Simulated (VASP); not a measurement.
**CdS: single point with PBEsol+D4**

CdS:

```
Cd S
1.0
     0.00000    2.55589    2.55589
     2.55589    0.00000    2.55589
     2.55589    2.55589    0.00000
Cd S
1 1
Direct
  0.00085 0.99782 0.00123
  0.50132 0.50573 0.49240
```

This cell differs from its parent crystal: volume scaled by 0.8.

```json
{
  "Program": "VASP 6.6.1",
  "Task": "single point",
  "Functional": "PBEsol",
  "Dispersion": "D4",
  "Potentials or basis": "VASP PAW PBE potentials, release 64 (Cd, S)",
  "Cutoff": "400 eV",
  "k mesh": "6 × 6 × 6",
  "Occupations": "fermi-dirac, width 0.05 eV",
  "Spin": "no spin polarisation"
}
```

| Property | Result |
| --- | --- |
| Pressure | 18.3 GPa |
| Largest force | 0.167 eV/Å |
| Dispersion energy per atom | -0.267 eV |

Forces in eV/Å, atoms in the order of the input:
```
Cd  -0.013 -0.117  0.118
S    0.013  0.117 -0.118
```

Stress tensor (GPa, compression positive):
```
18.23  0.00  0.00
 0.00 18.34  0.03
 0.00  0.03 18.34
```

Levels at points of the mesh, in eV from the Fermi level:
| k point | band 5 | band 6 | band 7 | band 8 | band 9 | band 10 | band 11 | band 12 | band 13 | band 14 |
| --- | --- | --- | --- | --- | --- | --- | --- | --- | --- | --- |
| (0.00, 0.00, 0.00) | -8.35 | -8.35 | -1.37 | -1.37 | -1.37 | 1.74 | 9.05 | 9.06 | 9.06 | 10.77 |
| (0.50, 0.00, 0.00) | -7.98 | -7.98 | -5.96 | -0.06 | -0.06 | 2.99 | 5.45 | 5.45 | 8.52 | 12.84 |
| (0.00, 0.50, 0.00) | -7.98 | -7.98 | -5.96 | -0.06 | -0.06 | 2.99 | 5.45 | 5.45 | 8.52 | 12.84 |
| (0.00, 0.00, 0.50) | -7.98 | -7.98 | -5.96 | -0.06 | -0.06 | 2.99 | 5.45 | 5.45 | 8.52 | 12.84 |
| (0.50, 0.50, 0.50) | -7.98 | -7.98 | -5.96 | -0.06 | -0.06 | 2.99 | 5.45 | 5.45 | 8.52 | 12.84 |
| (0.50, 0.50, 0.00) | -7.86 | -6.68 | -5.99 | -3.24 | -3.24 | -0.04 | 5.47 | 11.03 | 12.66 | 12.66 |
| (0.00, 0.50, 0.50) | -7.86 | -6.68 | -5.99 | -3.24 | -3.24 | -0.04 | 5.47 | 11.03 | 12.66 | 12.67 |
| (0.50, 0.00, 0.50) | -7.86 | -6.68 | -5.99 | -3.24 | -3.24 | -0.04 | 5.47 | 11.03 | 12.66 | 12.66 |

Run time: 26 s on 1 thread of Intel Xeon 6975P-C, with other jobs on the host, peak memory 0.16 GiB.

Caveat: the PAW data sets were made with another functional, which shifts forces and pressure a little; pairwise dispersion overbinds metals, which lowers pressure and volume.
